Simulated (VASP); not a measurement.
Wanted: the native input for a VASP 6.6.1 run.

| Property | Result |
| --- | --- |
| Task | single point |
| Functional | PBE |
| Potentials or basis | VASP PAW PBE potentials, release 64 (Al, Cu) |
| Cutoff | 520 eV |
| k mesh | 6 × 6 × 4 |
| Occupations | gaussian, width 0.1 eV |
| Spin | no spin polarisation |
| Dipole correction | no |
| Further INCAR settings | ALGO = Normal; EDIFF = 1e-06; NBANDS = 26 |

The structure of Al2Cu lies in POSCAR:

```
Al2Cu
1.0
    4.2900361200      0.0000000000      0.0000000000
   -2.1450180600      3.7152802600      0.0000000000
    0.0000000000      0.0000000000      5.9287840800
Al Cu
4 2
Direct
    0.5000000000      0.0000000000      0.5000000000
    0.0000000000      0.5000000000      0.5000000000
    0.5000000000      0.5000000000      0.5000000000
    0.0000000000      0.0000000000      0.5000000000
    0.3333333300      0.6666666700      0.0590211900
    0.6666666700      0.3333333300      0.9409788100
```

The cell was generated, and may not be a known phase.

These files were run (other wordings do the same):

INCAR

```
  ALGO = Normal
  EDIFF = 1E-6
  ENCUT = 520
  GGA = PE
  ISIF = 2
  ISMEAR = 0
  LASPH = True
  LCHARG = False
  LREAL = False
  LWAVE = False
  NBANDS = 26
  NELM = 100
  PREC = Accurate
  SIGMA = 0.1
```

KPOINTS

```
k-points
0
Gamma
  6 6 4
```

Potentials or basis: VASP PAW PBE potentials, release 64 (Al, Cu).

The run is started by

```console
$ cat potpaw_PBE.64/Al/POTCAR potpaw_PBE.64/Cu/POTCAR > POTCAR
$ mpirun -np 1 vasp_std > vasp.out
```

It gave:

```yaml
Pressure: 56.6 GPa
Largest_force: 0.268 eV/Å
Band_gap_on_the_k_mesh: zero (bands 17 and 18 overlap by 2.23 eV)
```

Caveat: the stress differs along the axes, from -12 to 91 GPa.

Wall time 55 s on 1 thread of Intel(R) Xeon(R) Platinum 8259CL CPU @ 2.50GHz (Skylake/Cascade Lake), with other jobs on the host, peak memory 0.22 GiB.
